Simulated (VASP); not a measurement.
# Ta in VASP: notebook

The runs below take Ta through electric field gradients, with r2SCAN, LDA, PBE.

All numbers are computed with VASP 6.6.1; they aren't measurements. Logs are shortened: lines on timing, memory, paths and dates and some standing lists are left out, and cuts for length are marked.

## Step 1: The cell of the first run

The structure is cubic, space group Im-3m (No. 229). Conventional cell: a = 3.321 Å, b = 3.321 Å, c = 3.321 Å, α = 90.00°, β = 90.00°, γ = 90.00°. Within 3.8 Å of Ta (site symmetry m-3m) lie 14 Ta at 2.88 to 3.32 Å.

## Step 2: Electric field gradients, r2SCAN

POSCAR reads:

```
Ta
1.0
   -1.6604479037      1.6604479037      1.6604479037
    1.6604479037     -1.6604479037      1.6604479037
    1.6604479037      1.6604479037     -1.6604479037
Ta
1
Direct
    0.0000000000      0.0000000000      0.0000000000
```

INCAR.step1 reads:

```
SYSTEM = Ta
  PREC = Accurate
  ENCUT = 440
  ISMEAR = -1
  SIGMA = 0.08
  LREAL = .False.
  LASPH = .True.
  NELM = 120
  NBANDS = 12
  GGA = PE
  ALGO = Normal
  EDIFF = 1E-5
  LWAVE = .True.
  LCHARG = .False.
  GGA_COMPAT = .False.
```

INCAR.step2 reads:

```
SYSTEM = Ta
  PREC = Accurate
  ENCUT = 440
  EDIFF = 1E-8
  ISMEAR = -1
  SIGMA = 0.08
  LREAL = .False.
  LASPH = .True.
  NELM = 120
  ALGO = Normal
  ISIF = 2
  LWAVE = .False.
  LCHARG = .False.
  METAGGA = R2SCAN
  LMIXTAU = .True.
  LEFG = .True.
  NBANDS = 12
  ISTART = 1
  GGA_COMPAT = .False.
```

KPOINTS reads:

```
Automatic mesh
0
Gamma
  16 16 16
  0 0 0
```

Potentials or basis: VASP PAW PBE potentials, release 64 (Ta_pv).

On the command line:

```console
$ cat potpaw_PBE.64/Ta_pv/POTCAR > POTCAR
$ cp INCAR.step1 INCAR
$ mpirun -np 1 vasp_std > vasp.out
$ cp INCAR.step2 INCAR
$ mpirun -np 1 vasp_std > vasp.out
```

OUTCAR:

```text
SYSTEM = Ta
   PREC = Accurate
   ENCUT = 440
   EDIFF = 1E-8
   ISMEAR = -1
   LREAL = .False.
   LASPH = .True.
   NELM = 120
   ISIF = 2
   METAGGA = R2SCAN
   ISTART = 1

 ion  position               nearest neighbor table
   1  0.000  0.000  0.000-

  LATTYP: Found a body centered cubic cell.
 ALAT       =     3.3208958074

  Lattice vectors:

 A1 = (  -1.6604479037,   1.6604479037,   1.6604479037)
 A2 = (   1.6604479037,  -1.6604479037,   1.6604479037)
 A3 = (   1.6604479037,   1.6604479037,  -1.6604479037)

Analysis of symmetry for initial positions (statically):
=====================================================================
 Subroutine PRICEL returns:
 Original cell was already a primitive cell.

 Routine SETGRP: Setting up the symmetry group for a
 body centered cubic supercell.

 Subroutine GETGRP returns: Found 48 space group operations
 (whereof 48 operations were pure point group operations)
 out of a pool of 48 trial point group operations.

The static configuration has the point symmetry O_h .

Analysis of symmetry for dynamics (positions and initial velocities):
=====================================================================
 Subroutine PRICEL returns:
 Original cell was already a primitive cell.

 Routine SETGRP: Setting up the symmetry group for a
 body centered cubic supercell.

 Subroutine GETGRP returns: Found 48 space group operations
 (whereof 48 operations were pure point group operations)
 out of a pool of 48 trial point group operations.

The dynamic configuration has the point symmetry O_h .

 Subroutine INISYM returns: Found 48 space group operations
 (whereof 48 operations are pure point group operations),
 and found     1 'primitive' translations

----------------------------------------------------------------------------------------

                                     Primitive cell

  volume of cell :      18.3120

  direct lattice vectors                    reciprocal lattice vectors
    -1.660447904  1.660447904  1.660447904     0.000000000  0.301123570  0.301123570
     1.660447904 -1.660447904  1.660447904     0.301123570  0.000000000  0.301123570
     1.660447904  1.660447904 -1.660447904     0.301123570  0.301123570  0.000000000

  length of vectors
     2.875980133  2.875980133  2.875980133     0.425853036  0.425853036  0.425853036

  position of ions in fractional coordinates (direct lattice)
     0.000000000  0.000000000  0.000000000

  ion indices of the primitive-cell ions
   primitive index   ion index
                 1           1

----------------------------------------------------------------------------------------

 KPOINTS: Automatic mesh

Automatic generation of k-mesh.
 Grid dimensions read from file:
 generate k-points for:   16   16   16

 Generating k-lattice:

  Cartesian coordinates                     Fractional coordinates (reciprocal lattice)
     0.000000000  0.018820223  0.018820223     0.062500000  0.000000000  0.000000000
     0.018820223  0.000000000  0.018820223     0.000000000  0.062500000  0.000000000
     0.018820223  0.018820223  0.000000000     0.000000000  0.000000000  0.062500000

  Length of vectors
     0.026615815  0.026615815  0.026615815

  Shift w.r.t. Gamma in fractional coordinates (k-lattice)
     0.000000000  0.000000000  0.000000000

 Subroutine IBZKPT returns following result:
 ===========================================

 Found    145 irreducible k-points:

 Following reciprocal coordinates:
            Coordinates               Weight
  0.000000  0.000000  0.000000      1.000000
  0.062500  0.000000  0.000000     12.000000
  0.125000  0.000000  0.000000     12.000000
  0.187500  0.000000  0.000000     12.000000
  0.250000  0.000000  0.000000     12.000000
  0.312500  0.000000  0.000000     12.000000
[... 16 lines left out ...]
  0.187500  0.187500  0.000000     24.000000
  0.250000  0.187500  0.000000     48.000000
 [... further k-points ...]
   k-points           NKPTS =    145   k-points in BZ     NKDIM =    145   number of bands    NBANDS=     12
   number of dos      NEDOS =    301   number of ions     NIONS =      1
   total plane-waves  NPLWV =   8000
   dimension x,y,z NGX =    20 NGY =   20 NGZ =   20
   dimension x,y,z NGXF=    40 NGYF=   40 NGZF=   40
   ions per type =               1
   NGX,Y,Z   is equivalent  to a cutoff of  11.56, 11.56, 11.56 a.u.
   NGXF,Y,Z  is equivalent  to a cutoff of  23.12, 23.12, 23.12 a.u.
 SYSTEM =  Ta
   PREC   = accura    normal or accurate (medium, high low for compatibility)
   ISTART =      1    job   : 0-new  1-cont  2-samecut
   ICHARG =      0    charge: 1-file 2-atom 10-const
   ISPIN  =      1    spin polarized calculation?
   LNONCOLLINEAR =      F non collinear calculations
   LSORBIT =      F    spin-orbit coupling
   LASPH  =      T    aspherical Exc in radial PAW
   ENCUT  =  440.0 eV  32.34 Ry    5.69 a.u.   4.92  4.92  4.92*2*pi/ulx,y,z
   NELM   =    120;   NELMIN=  2; NELMDL=  0     # of ELM steps
   EDIFF  = 0.1E-07   stopping-criterion for ELM
   LREAL  =      F    real-space projection
   EDIFFG = 0.1E-06   stopping-criterion for IOM
   NSW    =      0    number of steps for IOM
   IBRION =     -1    ionic relax: 0-MD 1-quasi-New 2-CG
   NFREE  =      0    steps in history (QN), initial steepest desc. (CG)
   ISIF   =      2    stress and relaxation
   ISYM   =      2    0-nonsym 1-usesym 2-fastsym
   POTIM  = 0.5000    time-step for ionic-motion
   TEBEG  =    0.0;   TEEND  =   0.0 temperature during run
   PSTRESS=    0.0 pullay stress
   NELECT =      11.0000    total number of electrons
   NUPDOWN=      -1.0000    fix difference up-down
   EMIN   =  10.00;   EMAX   =-10.00  energy-range for DOS
   EFERMI =   0.00;   METHOD = LEGACY
   ISMEAR =    -1;   SIGMA  =   0.08  broadening in eV -4-tet -1-fermi 0-gaus
   EFERMI_NEDOS =   21; number of points for ismear=-14 and -15
   IALGO  =     38    algorithm
   IMIX   =      4    mixing-type and parameters
     AMIX     =   0.40;   BMIX     =  1.00
     AMIX_MAG =   1.60;   BMIX_MAG =  1.00
  volume/ion in A,a.u.               =      18.31       123.58
  Fermi-wavevector in a.u.,A,eV,Ry     =   1.381318  2.610313 25.960469  1.908041
  Thomas-Fermi vector in A             =   2.506114
   LORBIT       =      0    0 simple, 1 ext, 2 COOP (PROOUT), +10 PAW based schemes
   METAGGA = R2SCAN    functional components
   LHFCALC =     F    Hartree Fock is set to
   AEXX    =    0.0000 exact exchange contribution
   IVDW    =     0    specifies the selected vdW correction
   LEPSILON=     F    determine dielectric tensor
   LRPA    =     F    only Hartree local field effects (RPA)
 non-spin polarized calculation
  energy-cutoff  :      440.00
  volume of cell :       18.31
 maximum number of plane-waves:       402
   NGX =  9   NGY =  9   NGZ =  9

 number of electron      11.0000001 magnetization

 Free energy of the ion-electron system (eV)
  ---------------------------------------------------
  ext. energy  EPLUGINS =         0.00000000
  ---------------------------------------------------
  free energy    TOTEN  =       -48.59155742 eV

  energy without entropy =      -48.56345727  energy(sigma->0) =      -48.57750734

 E-fermi :   5.1851     XC(G=0): -13.6760

 val. band max:        5.1753925002   @ k =   0.3750   0.1875   0.0000
 cond. band min:       5.1860601848   @ k =   0.1875   0.0625   0.0000
 fundamental gap:      0.0106676846
 Fermi energy:         5.1850783780

 k-point     1 :       0.0000    0.0000    0.0000
  band No.  band energies     occupation
      1     -29.1044      2.00000
      2     -29.1044      2.00000
      3     -29.1044      2.00000
      4      -3.0725      2.00000
      5       6.0316      0.00005
      6       6.0316      0.00005
      7       6.0316      0.00005
      8       9.4602      0.00000
      9       9.4602      0.00000
     10      17.2147      0.00000
     11      20.8909      0.00000
     12      20.8909      0.00000

 k-point     2 :       0.0625    0.0000    0.0000
  band No.  band energies     occupation
      1     -29.1528      2.00000
      2     -29.1191      2.00000
      3     -29.1046      2.00000
      4      -2.8936      2.00000
      5       5.9137      0.00022
      6       5.9950      0.00008
      7       6.2049      0.00001
      8       9.2699      0.00000
      9       9.4594      0.00000
     10      17.2149      0.00000
     11      21.0495      0.00000
     12      21.2059      0.00000
[... 316 lines left out ...]
 k-point    24 :       0.2500    0.1875    0.0000
  band No.  band energies     occupation
      1     -30.0248      2.00000
      2     -29.4837      2.00000
      3     -29.2047      2.00000
      4       1.3309      2.00000
      5       3.9263      2.00000
      6       4.5586      1.99921
      7       8.7456      0.00000
      8      10.3020      0.00000
      9      12.0802      0.00000
     10      17.2092      0.00000
     11      18.4956      0.00000
     12      21.2373      0.00000

 [... further k-points ...]

------------------------ aborting loop because EDIFF is reached ----------------------------------------

  FORCE on cell =-STRESS in cart. coord.  units (eV):
  Direction    XX          YY          ZZ          XY          YZ          ZX
  --------------------------------------------------------------------------------------
  -------------------------------------------------------------------------------------
  Total       -0.2158826     -0.2158826     -0.2158826     -0.0000000     -0.0000000     -0.0000000
  in kB      -18.8882831    -18.8882831    -18.8882831     -0.0000000     -0.0000000     -0.0000000
  external PRESSURE =     -18.8882831 kB  Pullay stress =       0.0000000 kB

 VOLUME and BASIS-vectors are now :
 -----------------------------------------------------------------------------
  energy-cutoff  :      440.00
  volume of cell :       18.31
      direct lattice vectors                 reciprocal lattice vectors
    -1.660447904  1.660447904  1.660447904     0.000000000  0.301123570  0.301123570
     1.660447904 -1.660447904  1.660447904     0.301123570  0.000000000  0.301123570
     1.660447904  1.660447904 -1.660447904     0.301123570  0.301123570  0.000000000

 POSITION                                       TOTAL-FORCE (eV/Angst)
 -----------------------------------------------------------------------------------
      0.00000      0.00000      0.00000        -0.000000      0.000000      0.000000
 -----------------------------------------------------------------------------------
    total drift:                                0.000000     -0.000000      0.000000

  FREE ENERGIE OF THE ION-ELECTRON SYSTEM (eV)
  ---------------------------------------------------
  free  energy   TOTEN  =       -48.5915574174 eV

  energy  without entropy=      -48.5634572669  energy(sigma->0) =      -48.57750734

 Electric field gradients (V/A^2)
---------------------------------------------------------------------
 ion       V_xx      V_yy      V_zz      V_xy      V_xz      V_yz
---------------------------------------------------------------------
   1      -0.000    -0.000     0.000    -0.001    -0.001    -0.001
---------------------------------------------------------------------

 Electric field gradients after diagonalization (V/A^2)
 (convention: |V_zz| > |V_xx| > |V_yy|)
----------------------------------------------------------------------
 ion       V_xx      V_yy      V_zz     asymmetry (V_yy - V_xx)/ V_zz
----------------------------------------------------------------------
   1       0.001     0.001    -0.001       0.000
----------------------------------------------------------------------

           NMR quadrupolar parameters

 Cq : quadrupolar parameter    Cq=e*Q*V_zz/h
 eta: asymmetry parameters     (V_yy - V_xx)/ V_zz
 Q  : nuclear electric quadrupole moment in mb (millibarn)
----------------------------------------------------------------------
 ion       Cq(MHz)       eta       Q (mb)
----------------------------------------------------------------------
   1      -0.000       0.000       1.000
----------------------------------------------------------------------
```

Wall time 2 min (1 thread of Intel Xeon 8481C, shared host); peak memory 0.14 GiB.

Results:

```
Free energy                             : -48.5916 eV
Pressure                                : -1.9 GPa
Band gap on the k mesh                  : zero (an odd number of electrons rules out a gap without spin polarisation)
Largest electric field gradient by atom : under 0.05 V/Å² on every atom
```

Levels at points of the mesh, in eV from the Fermi level:
| k point | band 3 | band 4 | band 5 | band 6 | band 7 | band 8 | band 9 | band 10 |
| --- | --- | --- | --- | --- | --- | --- | --- | --- |
| (0.00, 0.00, 0.00) | -34.29 | -8.26 | 0.85 | 0.85 | 0.85 | 4.28 | 4.28 | 12.03 |
| (0.50, 0.00, 0.00) | -34.30 | -4.48 | -1.51 | 1.40 | 4.14 | 5.18 | 7.93 | 11.96 |
| (0.50, 0.50, 0.50) | -35.10 | -3.84 | -3.84 | 6.98 | 6.98 | 6.98 | 8.87 | 8.87 |

Caveat: the PAW data sets were made with another functional, which shifts forces and pressure a little; spin-orbit coupling is left out, which moves the levels of the heavy elements.

(Part 1 of 2 ends here.)

The gap in the log of VASP goes by the Fermi energy; the results here count the filled bands.